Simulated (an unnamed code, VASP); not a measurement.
# Gd: VASP beside the unnamed code

```
Gd
1.0
    -2.02500    2.02500    2.02500
     2.02500   -2.02500    2.02500
     2.02500    2.02500   -2.02500
Gd
1
Cartesian
  0.0000 0.0000 0.0000
```

Alike in both runs: task single point; functional PBE; k mesh 9 × 9 × 9; occupations gaussian, width 0.1 eV; collinear spin.

|  | VASP | unnamed code |
| --- | --- | --- |
| version | VASP 6.6.1 | unnamed code |
| potentials or method | VASP PAW PBE potentials, release 64 (Gd), cutoff 520 eV | all-electron LAPW, scalar-relativistic |

|  | VASP | unnamed code | unnamed code less VASP |
| --- | --- | --- | --- |
| gap on the k mesh at the Fermi level (eV) | none | none | - |
| pressure (GPa) | 0.0 | -0.1 | -0.13 |
| net moment per atom (μB) | 7.60 | 7.59 | -0.008 |
| size of the moment on the site where the two differ most (μB) | 7.00 | 7.43 | +0.431 |

Site moments also hang on the region over which each program counts them. A gap of «none» marks a metal or a gap that the smearing closes. The unnamed code ran all-electron here, and VASP with PAW potentials.

Spin-orbit coupling is off throughout. Noted on the unnamed code's run: the open f shell may have settled in a state that isn't the lowest.

Run times:

- unnamed code: 10 s of wall time on 2 threads of an Intel Xeon at 2.7 GHz, started by `dft run input.yaml --threads 2 --pin off --max-ram 6144MiB --backend cpu --events-out ev --progress --plain --runs-dir out`.

Each run was timed once on a host shared with other jobs, which can slow it. A time includes anything else that the run computed. The unnamed code was a development build.
